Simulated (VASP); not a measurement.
A run of VASP 6.6.1 is set up as follows.

The input INCAR:

```
SYSTEM = Ca
ALGO = Normal
EDIFF = 1E-7
EDIFFG = -0.005
ENCUT = 500
GGA = PE
GGA_COMPAT = .FALSE.
IBRION = 2
ISIF = 3
ISMEAR = -1
LASPH = .TRUE.
LCHARG = .FALSE.
LREAL = .FALSE.
LWAVE = .FALSE.
NELM = 120
NELMIN = 4
NSW = 60
PREC = Accurate
SIGMA = 0.1
```

The input KPOINTS:

```
k-points
0
G
  12 12 12
  0 0 0
```

Contents of POSCAR:

```
Ca
1.0
    0.0000000000      2.7627070339      2.7627070339
    2.7627070339      0.0000000000      2.7627070339
    2.7627070339      2.7627070339      0.0000000000
Ca
1
Direct
    0.0000000000      0.0000000000      0.0000000000
```

Potentials or basis: VASP PAW PBE potentials, release 64 (Ca_sv).

The run is started by

```bash
$ cat potpaw_PBE.64/Ca_sv/POTCAR > POTCAR
$ mpirun -np 1 vasp_std > vasp.out
```

Task: Predict the space group after relaxing (to 0.1 Å).

Result: Fm-3m (No. 225).

Task: What does it give for the relaxed cell?

Result: a = 3.909 Å, b = 3.909 Å, c = 3.909 Å, α = 60.00°, β = 60.00°, γ = 60.00°.

Final structure:
```
CELL_PARAMETERS angstrom
0.00000 2.76375 2.76375
2.76375 0.00000 2.76375
2.76375 2.76375 0.00000
ATOMIC_POSITIONS crystal
Ca 0.00000 0.00000 0.00000
```

Cost: the PBE cell relaxation behind this took 37 s of wall time on one MPI rank of Intel Xeon Platinum 8259CL (Skylake/Cascade Lake). The host was shared with other jobs.
